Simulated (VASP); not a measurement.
Wanted: the native input for a VASP 6.6.1 run.

```
Task                   : single point
Functional             : LDA
Potentials or basis    : VASP PAW LDA potentials, release 64 (Sc_sv, Pd)
Cutoff                 : 500 eV
k mesh                 : 5 × 5 × 5
Occupations            : fermi-dirac, width 0.5 eV
Spin                   : no spin polarisation
Dipole correction      : no
Further INCAR settings : ALGO = Normal; EDIFF = 1e-06; NBANDS = 28
```

The structure of ScPd3 lies in POSCAR:

```
ScPd3
1.0
    3.9820000000      0.0000000000      0.0000000000
    0.0000000000      3.9820000000      0.0000000000
    0.0000000000      0.0000000000      3.9820000000
Sc Pd
1 3
Direct
    0.0000000000      0.0000000000      0.0000000000
    0.0000000000      0.5000000000      0.5000000000
    0.5000000000      0.0000000000      0.5000000000
    0.5000000000      0.5000000000      0.0000000000
```

The input as run:

INCAR

```
PREC     = Accurate       # precision mode
ENCUT    = 500            # plane-wave cutoff, eV
EDIFF    = 1E-6           # SCF threshold, eV
ISMEAR   = -1             # smearing method
SIGMA    = 0.5            # smearing width, eV
LREAL    = False          # projectors in reciprocal space
LASPH    = True           # aspherical terms in the spheres
NELM     = 120            # most SCF steps
ALGO     = Normal         # electronic algorithm
ISIF     = 2              # what is computed and relaxed
LWAVE    = False          # write WAVECAR
LCHARG   = False          # write CHGCAR
NBANDS   = 28             # bands
GGA_COMPAT= False
```

KPOINTS

```
Automatic mesh
0
Gamma
  5 5 5
```

Potentials or basis: VASP PAW LDA potentials, release 64 (Sc_sv, Pd).

Command:

```sh
$ cat potpaw_LDA.64/Sc_sv/POTCAR potpaw_LDA.64/Pd/POTCAR > POTCAR
$ mpirun -np 1 vasp_std > vasp.out
```

It gave:

The pressure is -6.9 GPa. The band gap on the k mesh is zero (an odd number of electrons rules out a gap without spin polarisation).

Caveat: the cell stands under tension; so wide a smearing shifts energies and pressures.

It took 17 s on 1 thread of Intel(R) Xeon(R) Processor (Emerald Rapids), with other jobs on the host, peak memory 0.15 GiB.
